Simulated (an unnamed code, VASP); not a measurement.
## Two plane-wave programs on MnO2

Contents of INCAR:

```
SYSTEM = MnO2
ALGO = Normal
EDIFF = 1E-6
ENCUT = 700
GGA = PS
GGA_COMPAT = .False.
ISIF = 2
ISMEAR = -1
ISPIN = 2
LASPH = .True.
LCHARG = .False.
LMAXMIX = 4
LORBIT = 11
LREAL = .False.
LWAVE = .False.
MAGMOM = 4 0 0
NBANDS = 24
NELM = 200
PREC = Accurate
SIGMA = 0.05
```

KPOINTS

```
k-points
0
Gamma
  11 11 6
  0 0 0
```

File POSCAR:

```
MnO2
1.0
    2.7982643040      0.0000000000      0.0000000000
   -1.3991321520      2.4233679738      0.0000000000
    0.0000000000      0.0000000000      4.5074421091
Mn O
1 2
Direct
    0.0000000000      0.0000000000      0.5000000000
    0.3333333333      0.6666666667      0.7062925700
    0.6666666667      0.3333333333      0.2937074300
```

Contents of input.yaml:

```yaml
crystal:
  lattice:
    - [2.798264304, 0.0, 0.0]
    - [-1.399132152, 2.4233679738, 0.0]
    - [0.0, 0.0, 4.5074421091]
  atoms:
    - { symbol: Mn, position: [0.0, 0.0, 0.5], spin: 4.0 }
    - { symbol: O, position: [0.3333333333, 0.6666666667, 0.70629257] }
    - { symbol: O, position: [0.6666666667, 0.3333333333, 0.29370743] }
hamiltonian:
  xc: pbesol
  pseudopotentials: { kind: paw }
magnetization:
  spin_polarized: true
kpoints:
  mp_grid: { grid: [11, 11, 6] }
scf:
  occupations: { method: fermi_dirac, width: 0.05 }
output:
  forces: true
  stress: true
  eigenvalues: true
  write_density: true
  write_potential: true
  elf: true
  volumetric_format: npy
```

Alike in both runs: task single point; functional PBEsol; k mesh 11 × 11 × 6; occupations fermi-dirac, width 0.05 eV; collinear spin.

|  | VASP | unnamed code |
| --- | --- | --- |
| version | VASP 6.6.1 | unnamed code |
| potentials or method | VASP PAW PBE potentials, release 64 (Mn_sv, O) | unnamed-code PAW |
| plane-wave cutoff (eV) | 700 | 420 |
| valence electrons in the cell | 27 | 27 |

|  | VASP | unnamed code | unnamed code less VASP |
| --- | --- | --- | --- |
| gap on the k mesh at the Fermi level (eV) | 0.48 | 0.49 | +0.015 |
| least direct gap on the mesh (eV) | 0.51 | 0.53 | +0.017 |
| pressure (GPa) | 11.4 | 11.8 | +0.36 |
| traceless stress, the component that is largest in VASP (GPa) | -2.63 | -2.40 | +0.227 |
| rms of the force components (eV/Å) | 0.373 | 0.377 | +0.0041 |
| net moment per atom (μB) | 1.00 | 1.00 | 0.000 |
| size of the moment on the site where the two differ most (μB) | 2.67 | 2.41 | -0.257 |

VASP's potentials were made for PBE, not for PBEsol. Site moments also hang on the region over which each program counts them. Atom by atom the forces differ by 0.004 eV/Å (rms over components).

Noted on the unnamed code's run: odd divisions of the mesh miss points on the zone boundary, where band edges often lie, so the gap on the mesh can be too wide.

Cost of the runs:

|  | VASP | unnamed code |
| --- | --- | --- |
| wall time | not given | 5.2 s |
| run on | 1 core | 2 threads |
| processor | AMD EPYC 7R43 (Zen 3) | Arm Neoverse V2 |
| launch command | `mpirun -np 1 vasp_std > vasp.out` | `dft run input.yaml --threads 2 --pin off --max-ram 5632MiB --backend cpu --events-out ev --progress --plain --runs-dir out` |

Each time is that of a single run on a host shared with other jobs, which can slow it. A run may also have computed things that aren't shown. The unnamed code was a development build. These times show the scale of the cost.
